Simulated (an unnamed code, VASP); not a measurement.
**One calculation of LiCl, two programs**

The input INCAR:

```
PREC = Accurate
ENCUT = 750
EDIFF = 1E-7
ISMEAR = 0
SIGMA = 0.01
LREAL = False
LASPH = True
NELM = 120
ALGO = Normal
ISIF = 3
LWAVE = False
LCHARG = False
GGA = PE
IBRION = 2
NSW = 80
EDIFFG = -0.001
GGA_COMPAT = False
NELMIN = 4
```

The input KPOINTS:

```
regular mesh
0
Gamma
  8 8 8
```

Contents of POSCAR:

```
LiCl
1.0
    0.0000000000      2.5746113100      2.5746113100
    2.5746113100      0.0000000000      2.5746113100
    2.5746113100      2.5746113100      0.0000000000
Li Cl
1 1
Direct
    0.0000000000      0.0000000000      0.0000000000
    0.5000000000      0.5000000000      0.5000000000
```

Input for the unnamed code:

```yaml
crystal:
  lattice:
    - [0.0, 2.57461131, 2.57461131]
    - [2.57461131, 0.0, 2.57461131]
    - [2.57461131, 2.57461131, 0.0]
  atoms:
    - { symbol: Li, position: [0.0, 0.0, 0.0] }
    - { symbol: Cl, position: [0.5, 0.5, 0.5] }
basis:
  ecutwfc: 420
kpoints:
  mp_grid: { grid: [8, 8, 8] }
hamiltonian:
  xc: pbe
scf:
  occupations: { method: fixed }
output:
  forces: true
  stress: true
  eigenvalues: true
relax:
  adjacent_minimum: "off"
  f_tol: 0.001
  max_steps: 60
  cell: { stress_tol: 0.01 }
```

Alike in both runs: task relaxation of cell and atoms; functional PBE; k mesh 8 × 8 × 8; no spin polarisation.

|  | VASP | unnamed code |
| --- | --- | --- |
| version | VASP 6.6.1 | unnamed code |
| potentials or method | VASP PAW PBE potentials, release 64 (Li_sv, Cl) | scalar-relativistic, plane waves, PAW |
| plane-wave cutoff (eV) | 750 | 420 |
| occupations | gaussian, width 0.01 eV | fixed |
| valence electrons in the cell | 10 | 10 |

The unnamed code gave:

* gap on the k mesh at the Fermi level, each at its own relaxed structure (eV): 6.26
* relaxed volume (Å³/atom): 17.07
* relaxed length of the cell vector where the two differ most in proportion (Å): 3.642

What did VASP give for the same quantities?

gap on the k mesh at the Fermi level, each at its own relaxed structure (eV): 6.28; relaxed volume (Å³/atom): 17.03; relaxed length of the cell vector where the two differ most in proportion (Å): 3.638.

How long it took:

|  | unnamed code | VASP |
| --- | --- | --- |
| wall time | 2.3 s | not given |
| run on | 1 thread | 1 core |
| processor | Arm Neoverse V1 | Intel Xeon 8259CL |
| launch command | `dft run input.yaml --threads 1 --pin off --max-ram 2560MiB --backend cpu --events-out ev --progress --plain --runs-dir out` | `mpirun -np 1 vasp_std > vasp.out` |

Each run was timed once on a shared host, so it is rough. The unnamed code's time covers its whole relaxation, of 3 steps. The unnamed code was a development build.
